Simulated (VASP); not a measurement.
# C in VASP: notebook, part 2 of 2

VASP 6.6.1. The steps go on from the part before.

## (4) Elastic constants, PBEsol

This run uses another cell than the first one, of 7.31 Å³/atom.

The input, INCAR:

```
PREC     = Accurate       # precision mode
ENCUT    = 600            # plane-wave cutoff, eV
EDIFF    = 1E-8           # SCF threshold, eV
ISMEAR   = -1             # smearing method
SIGMA    = 0.15           # smearing width, eV
LREAL    = F              # projectors in reciprocal space
LASPH    = T              # aspherical terms in the spheres
NELM     = 100            # most SCF steps
ALGO     = Normal         # electronic algorithm
ISIF     = 3              # what is computed and relaxed
LWAVE    = F              # write WAVECAR
LCHARG   = T              # write CHGCAR
GGA      = PS             # functional
IBRION   = 6              # ionic algorithm
NFREE    = 2            
POTIM    = 0.015          # step
NSW      = 1              # ionic steps
```

The input, KPOINTS:

```
Automatic mesh
0
Gamma
  18 18 12
```

The input, POSCAR:

```
C
1.0
    2.4210828919      0.0000000000      0.0000000000
   -1.2105414459      2.0967192890      0.0000000000
    0.0000000000      0.0000000000      2.8798639153
C
2
Direct
    0.3333333333      0.6666666667      0.0000000000
    0.6666666667      0.3333333333      0.0000000000
```

Potentials or basis: VASP PAW PBE potentials, release 64 (C).

The run is started by

```bash
cat potpaw_PBE.64/C/POTCAR > POTCAR
mpirun -np 1 vasp_std > vasp.out
```

OUTCAR:

```text
PREC = Accurate
   ENCUT = 600
   EDIFF = 1E-8
   ISMEAR = -1
   LREAL = F
   LASPH = T
   NELM = 100
   ISIF = 3
   GGA = PS
   IBRION = 6
   NFREE = 2
   POTIM = 0.015
   NSW = 1

 ion  position               nearest neighbor table
   1  0.333  0.667  0.000-   2 1.40   2 1.40   2 1.40
   2  0.667  0.333  0.000-   1 1.40   1 1.40   1 1.40

  LATTYP: Found a hexagonal cell.
 ALAT       =     2.4210828919
 C/A-ratio  =     1.1894941412

  Lattice vectors:

 A1 = (   2.4210828919,   0.0000000000,   0.0000000000)
 A2 = (  -1.2105414459,   2.0967192890,   0.0000000000)
 A3 = (   0.0000000000,   0.0000000000,   2.8798639153)

Analysis of symmetry for initial positions (statically):
=====================================================================
 Subroutine PRICEL returns:
 Original cell was already a primitive cell.

 Routine SETGRP: Setting up the symmetry group for a
 hexagonal supercell.

 Subroutine GETGRP returns: Found 24 space group operations
 (whereof 24 operations were pure point group operations)
 out of a pool of 24 trial point group operations.

The static configuration has the point symmetry D_6h.

Analysis of symmetry for dynamics (positions and initial velocities):
=====================================================================
 Subroutine PRICEL returns:
 Original cell was already a primitive cell.

 Routine SETGRP: Setting up the symmetry group for a
 hexagonal supercell.
[... 653 lines left out ...]

 INTERNAL STRAIN TENSOR FOR ION    1 for displacements in x,y,z  (eV/Angst):
          X           Y           Z          XY          YZ          ZX
  --------------------------------------------------------------------------------
  x    -0.00000     0.00000    -0.00000   -16.27582     0.00000    -0.00000
  y   -16.32275    16.38523     0.00000    -0.00032     0.00070    -0.00081
  z     0.00000    -0.00000    -0.00000    -0.00000     0.00097     0.00000

 INTERNAL STRAIN TENSORS FROM DISPLACED ATOMS
 ============================================

 INTERNAL STRAIN TENSOR FOR ION    1 for displacements in x,y,z  (eV/Angst):
          X           Y           Z          XY          YZ          ZX
  --------------------------------------------------------------------------------
  x    -0.00000     0.00000     0.00000   -16.28441     0.00000     0.00000
  y   -16.28441    16.28441     0.00000     0.00000     0.00000     0.00000
  z     0.00000     0.00000     0.00000     0.00000     0.00000     0.00000

 INTERNAL STRAIN TENSOR FOR ION    2 for displacements in x,y,z  (eV/Angst):
          X           Y           Z          XY          YZ          ZX
  --------------------------------------------------------------------------------
  x     0.00000    -0.00000    -0.00000    16.28441     0.00000     0.00000
  y    16.28441   -16.28441     0.00000    -0.00000     0.00000     0.00000
  z     0.00000     0.00000     0.00000     0.00000     0.00000     0.00000

 Eigenvectors and eigenvalues of the dynamical matrix
 ----------------------------------------------------

   1 f  =   48.723557 THz   306.139137 2PiTHz 1625.242917 cm-1   201.504349 meV
             X         Y         Z           dx          dy          dz
     -0.000000  1.397813  0.000000     0.657510    0.260156    0.000000
      1.210541  0.698906  0.000000    -0.657510   -0.260156    0.000000
[... 11 lines left out ...]
   4 f  =    0.000000 THz     0.000001 2PiTHz    0.000005 cm-1     0.000001 meV
             X         Y         Z           dx          dy          dz
     -0.000000  1.397813  0.000000     0.000000    0.000000   -0.707107
      1.210541  0.698906  0.000000     0.000000    0.000000   -0.707107

   5 f/i=    0.000000 THz     0.000003 2PiTHz    0.000015 cm-1     0.000002 meV
             X         Y         Z           dx          dy          dz
     -0.000000  1.397813  0.000000    -0.699241   -0.105176   -0.000000
      1.210541  0.698906  0.000000    -0.699241   -0.105176    0.000000

   6 f/i=    0.000001 THz     0.000003 2PiTHz    0.000018 cm-1     0.000002 meV
             X         Y         Z           dx          dy          dz
     -0.000000  1.397813  0.000000    -0.105176    0.699241    0.000000
      1.210541  0.698906  0.000000    -0.105176    0.699241    0.000000

--------------------------------------------------------------------------------------------------------

 ELASTIC MODULI CONTR FROM IONIC RELAXATION (kBar)
 Direction    XX          YY          ZZ          XY          YZ          ZX
 --------------------------------------------------------------------------------
 XX        -498.2038    498.2038      0.0000     -0.0000      0.0000      0.0000
 YY         498.2038   -498.2038      0.0000     -0.0000      0.0000      0.0000
 ZZ           0.0000      0.0000     -0.0000      0.0000      0.0000      0.0000
 XY          -0.0000     -0.0000      0.0000   -498.2038      0.0000      0.0000
 YZ           0.0000      0.0000      0.0000      0.0000      0.0000      0.0000
 ZX           0.0000      0.0000      0.0000      0.0000      0.0000      0.0000
 --------------------------------------------------------------------------------

 TOTAL ELASTIC MODULI (kBar)
 Direction    XX          YY          ZZ          XY          YZ          ZX
 --------------------------------------------------------------------------------
 XX       13286.7438   2853.4931    -95.8629      0.0000      0.0000      0.0000
 YY        2853.4931  13286.7438    -95.8629      0.0000     -0.0000      0.0000
 ZZ         -95.8629    -95.8629   1604.6038     -0.0000     -0.0000      0.0000
 XY           0.0000      0.0000     -0.0000   5216.6253      0.0000     -0.0000
 YZ          -0.0000     -0.0000     -0.0000      0.0000   -259.3525     -0.0000
 ZX          -0.0000     -0.0000      0.0000     -0.0000     -0.0000   -259.3523
 --------------------------------------------------------------------------------
```

stdout:

```text
POSCAR found type information on POSCAR C
 POSCAR found :  1 types and       2 ions
 scaLAPACK will be used
 -----------------------------------------------------------------------------
|                                                                             |
|                                                                             |
|     You enforced a specific xc type in the INCAR file but a different       |
|     I HOPE YOU KNOW WHAT YOU ARE DOING!                                     |
[... 32 lines left out ...]
 Finite differences progress:
 bond charge predicted
 Finite differences progress:
 bond charge predicted
 Finite differences progress:
 bond charge predicted
 Finite differences progress:
 bond charge predicted
 Finite differences progress:
 bond charge predicted
 Finite differences progress:
 bond charge predicted
 Finite differences progress:
```

Wall time 8.6 min (1 thread of Intel Xeon Platinum 8488C (Sapphire Rapids), shared host); peak memory 0.37 GiB.

Results:

- Voigt bulk modulus: 395 GPa
- Highest phonon frequency at Γ: 1625 cm⁻¹

Phonon frequencies in cm⁻¹ (negative: imaginary):
| q point | frequencies |
| --- | --- |
| (0.000, 0.000, 0.000) | 0 0 0 867 1625 1625 |

Elastic tensor in Voigt notation (GPa, in the Cartesian axes of the cell as first typed):
```
1351  308   13    0    0    0
 308 1351   13    0    0    0
  13   13  182    0    0    0
   0    0    0  -26    0    0
   0    0    0    0  -26    0
   0    0    0    0    0  522
```

Clamped-ion elastic tensor (GPa):
```
1401  258   13    0    0    0
 258 1401   13    0    0    0
  13   13  182    0    0    0
   0    0    0  -26    0    0
   0    0    0    0  -26    0
   0    0    0    0    0  571
```

Pressure term: the pressures along x, y and z are 22.7, 22.7 and 21.6 GPa, from the first "in kB" line of OUTCAR. With IBRION = 6, VASP's tables follow a convention in which the nine constants of the upper-left block (C11, C12, …, C33) lack the cell's pressure, while stability, moduli and sound speeds follow from the slopes of stress against strain, which include it. So each of those nine had the mean of the pressures along its two axes added, and the others, such as C44, are unchanged. For a stress that isn't hydrostatic this is approximate, and the constants may still be off by about 1.1 GPa. That makes C11 1351 GPa in place of 1329, and the Voigt bulk modulus 395 GPa in place of 372. The table in the OUTCAR excerpt is as VASP printed it.

Caveat: the cell is under stress, which shifts elastic constants; the elastic tensor has a negative eigenvalue, so either the cell is unstable as it stands or the mesh is too thin; this functional lacks dispersion, which binds layers or chains, so the pressure and a relaxed spacing across them are unreliable; the PAW data sets were made with another functional, which shifts forces and pressure a little.
